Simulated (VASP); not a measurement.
# CdS (F-43m) in VASP: a series of runs, part 2 of 2

VASP 6.6.1.

## (3) Relaxation of volume and atoms at fixed shape, LDA

This run uses another cell than the first one, of 24.81 Å³/atom.

Input file INCAR:

```
PREC = Accurate
ENCUT = 500
EDIFF = 1E-7
ISMEAR = 0
SIGMA = 0.01
LREAL = False
LASPH = True
NELM = 120
ALGO = Normal
ISIF = 8
LWAVE = False
LCHARG = False
GGA = CA
IBRION = 2
NSW = 60
EDIFFG = -0.03
GGA_COMPAT = False
NELMIN = 4
```

Input file KPOINTS:

```
regular mesh
0
Gamma
  6 6 6
```

Input file POSCAR:

```
CdS
1.0
    0.0000000000      2.9165000000      2.9165000000
    2.9165000000      0.0000000000      2.9165000000
    2.9165000000      2.9165000000      0.0000000000
Cd S
1 1
Direct
    0.0000000000      0.0000000000      0.0000000000
    0.2500000000      0.2500000000      0.2500000000
```

Potentials or basis: VASP PAW LDA potentials, release 64 (Cd, S).

On the command line:

```
$ cat potpaw_LDA.64/Cd/POTCAR potpaw_LDA.64/S/POTCAR > POTCAR
$ mpirun -np 1 vasp_std > vasp.out
```

OUTCAR:

```text
PREC = Accurate
   ENCUT = 500
   EDIFF = 1E-7
   ISMEAR = 0
   LREAL = False
   LASPH = True
   NELM = 120
   ISIF = 8
   GGA = CA
   IBRION = 2
   NSW = 60
   EDIFFG = -0.03
   NELMIN = 4

 ion  position               nearest neighbor table
   1  0.000  0.000  0.000-   2 2.53   2 2.53   2 2.53   2 2.53
   2  0.250  0.250  0.250-   1 2.53   1 2.53   1 2.53   1 2.53

  LATTYP: Found a face centered cubic cell.
 ALAT       =     5.8330000000

  Lattice vectors:

 A1 = (   0.0000000000,   2.9165000000,   2.9165000000)
 A2 = (   2.9165000000,   0.0000000000,   2.9165000000)
 A3 = (   2.9165000000,   2.9165000000,   0.0000000000)

Analysis of symmetry for initial positions (statically):
=====================================================================
 Subroutine PRICEL returns:
 Original cell was already a primitive cell.

 Routine SETGRP: Setting up the symmetry group for a
 face centered cubic supercell.

 Subroutine GETGRP returns: Found 24 space group operations
 (whereof 24 operations were pure point group operations)
 out of a pool of 48 trial point group operations.

The static configuration has the point symmetry T_d .

Analysis of symmetry for dynamics (positions and initial velocities):
[... 146 lines left out ...]
  ---------------------------------------------------
  ext. energy  EPLUGINS =         0.00000000
  ---------------------------------------------------
  free energy    TOTEN  =        -7.39488088 eV

  energy without entropy =       -7.39488088  energy(sigma->0) =       -7.39488088

------------------------ aborting loop because EDIFF is reached ----------------------------------------

  FORCE on cell =-STRESS in cart. coord.  units (eV):
  Direction    XX          YY          ZZ          XY          YZ          ZX
  --------------------------------------------------------------------------------------
  -------------------------------------------------------------------------------------
  Total       -0.6168365     -0.6168365     -0.6168365     -0.0000000      0.0000000      0.0000000
  in kB      -19.9188705    -19.9188705    -19.9188705     -0.0000000      0.0000000      0.0000000
  external PRESSURE =     -19.9188705 kB  Pullay stress =       0.0000000 kB
[... 59 lines left out ...]
--------------------------------------- Ionic step        3  -------------------------------------------

 number of electron      18.0000008 magnetization

 Free energy of the ion-electron system (eV)
  ---------------------------------------------------
  ext. energy  EPLUGINS =         0.00000000
  ---------------------------------------------------
  free energy    TOTEN  =        -7.40470510 eV

  energy without entropy =       -7.40470510  energy(sigma->0) =       -7.40470510

 E-fermi :   1.4600     XC(G=0):  -9.7289

 val. band max:        1.4110655031   @ k =   0.0000   0.0000   0.0000
 cond. band min:       2.3692155339   @ k =   0.0000   0.0000   0.0000
 fundamental gap:      0.9581500308
 Fermi energy:         1.4600327302

 k-point     1 :       0.0000    0.0000    0.0000
  band No.  band energies     occupation
      1     -11.1457      2.00000
      2      -6.4944      2.00000
      3      -6.4944      2.00000
      4      -6.4944      2.00000
      5      -5.9659      2.00000
      6      -5.9659      2.00000
      7       1.4111      2.00000
      8       1.4111      2.00000
      9       1.4111      2.00000
     10       2.3692      0.00000
     11       7.7613      0.00000
     12       7.7613      0.00000
     13       7.7613      0.00000
[... 267 lines left out ...]
  FREE ENERGIE OF THE ION-ELECTRON SYSTEM (eV)
  ---------------------------------------------------
  free  energy   TOTEN  =        -7.4047050991 eV

  energy  without entropy=       -7.4047050991  energy(sigma->0) =       -7.40470510

 reached required accuracy - stopping structural energy minimisation
```

Run time: 21 s. Hardware: 1 thread of Intel Xeon 8481C, shared host; peak memory 0.15 GiB.

Results:

```yaml
Free_energy: -7.4047 eV
Relaxed_volume: 24.04 Å³/atom
Relaxed_cell: a = 4.082 Å, b = 4.082 Å, c = 4.082 Å, α = 60.00°, β = 60.00°, γ = 60.00°
Space_group_after_relaxing_to_0.1_Å: F-43m (No. 216)
Energy_gained_by_relaxing: 4.9 meV/atom
Ionic_steps: 3
Pressure_after_relaxing: 0.0 GPa
Band_gap_on_the_k_mesh: 0.96 eV
```

The path:
```tsv
step	energy change (eV)	largest force (eV/Å)	pressure (GPa)	volume (Å³)
1	0.0000	0.0000	-1.99	49.62
2	-0.0079	0.0000	0.95	47.43
3	-0.0098	0.0000	0.00	48.08
```

Final structure:
```
Cd S
1.0
     0.00000    2.88610    2.88610
     2.88610    0.00000    2.88610
     2.88610    2.88610    0.00000
Cd S
1 1
Direct
  0.00000 0.00000 0.00000
  0.25000 0.25000 0.25000
```

A hybrid or GW would open this gap; LDA tends to underestimate it. Zero-point motion and thermal expansion aren't in these numbers.
